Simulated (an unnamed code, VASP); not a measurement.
## SnO: VASP beside the unnamed code

```
Sn O
1.0
     2.69046   -2.69048    0.00000
     2.69046    2.69048    0.00000
     0.00000    0.00000    9.49482
Sn O
4 4
Direct
  0.99919 0.00081 0.01566
  0.00081 0.99919 0.48406
  0.50081 0.49919 0.27294
  0.49919 0.50081 0.74134
  0.00079 0.49921 0.37850
  0.99923 0.50077 0.87850
  0.50079 0.99921 0.37850
  0.49923 0.00077 0.87850
```

Change from the starting cell: mode 11 (199.4 1/cm) frozen in, largest displacement +0.150 Å.

Alike in both runs: task single point; functional PBEsol; k mesh 10 × 10 × 4; occupations gaussian, width 0.15 eV; no spin polarisation.

```csv
,VASP,unnamed code
version,VASP 6.6.1,unnamed code
potentials or method,"VASP PAW PBE potentials, release 64 (Sn_d, O)","scalar-relativistic, plane waves, PAW"
plane-wave cutoff (eV),520,420
valence electrons in the cell,80,80
```

```tsv
	VASP	unnamed code	unnamed code less VASP
gap on the k mesh at the Fermi level (eV)	none	none	-
pressure (GPa)	1.5	1.2	-0.25
traceless stress, the component that is largest in VASP (GPa)	-2.58	-2.54	+0.033
rms of the force components (eV/Å)	1.047	1.037	-0.0102
```

VASP's potentials were made for PBE, not for PBEsol. Atom by atom the forces differ by 0.034 eV/Å (rms over components). A gap of «none» marks a metal or a gap that the smearing closes.

Cost of the runs:

|  | VASP | unnamed code |
| --- | --- | --- |
| wall time | not given | 44 s |
| run on | 1 core | 2 threads |
| processor | Intel Xeon Platinum 8488C (Sapphire Rapids) | Intel Xeon at 2.5 GHz (Skylake/Cascade Lake) |
| launch command | `mpirun -np 1 vasp_std > vasp.out` | `dft run input.yaml --threads 2 --pin off --max-ram 5120MiB --backend cpu --events-out ev --progress --plain --runs-dir out` |

Each time is that of a single run on a shared host, so it is rough. A run may also have computed things that aren't shown. The unnamed code was a development build.
